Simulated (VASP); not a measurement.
A run of VASP 6.6.1:

Contents of INCAR:

```
ALGO = Normal
EDIFF = 1E-6
ENCUT = 500
GGA = CA
GGA_COMPAT = F
ISIF = 2
ISMEAR = -1
ISPIN = 2
LASPH = T
LCHARG = T
LELF = T
LMAXMIX = 4
LORBIT = 11
LREAL = F
LVHAR = T
LWAVE = F
MAGMOM = 3 3
NBANDS = 24
NELM = 200
PREC = Accurate
SIGMA = 0.05
```

KPOINTS

```
k-points
0
Gamma
  18 18 10
```

File POSCAR:

```
Mn
1.0
    2.4308110903      0.0000000000      0.0000000000
   -1.2154055452      2.1051441560      0.0000000000
    0.0000000000      0.0000000000      3.9244277258
Mn
2
Direct
    0.3333333333      0.6666666667      0.2500000000
    0.6666666667      0.3333333333      0.7500000000
```

Potentials or basis: VASP PAW LDA potentials, release 64 (Mn_pv).

Launch:

```sh
$ cat potpaw_LDA.64/Mn_pv/POTCAR > POTCAR
$ mpirun -np 1 vasp_std > vasp.out
```

Hardware: 1 thread of Oxide Virtual Turin-like Processor, on a shared host.

Q: How long does it take, and how much memory?

A: Run time: 97 s on 1 thread of Oxide Virtual Turin-like Processor, on a shared host, peak memory 0.2 GiB. Counts: scf iterations 13, k points 222.
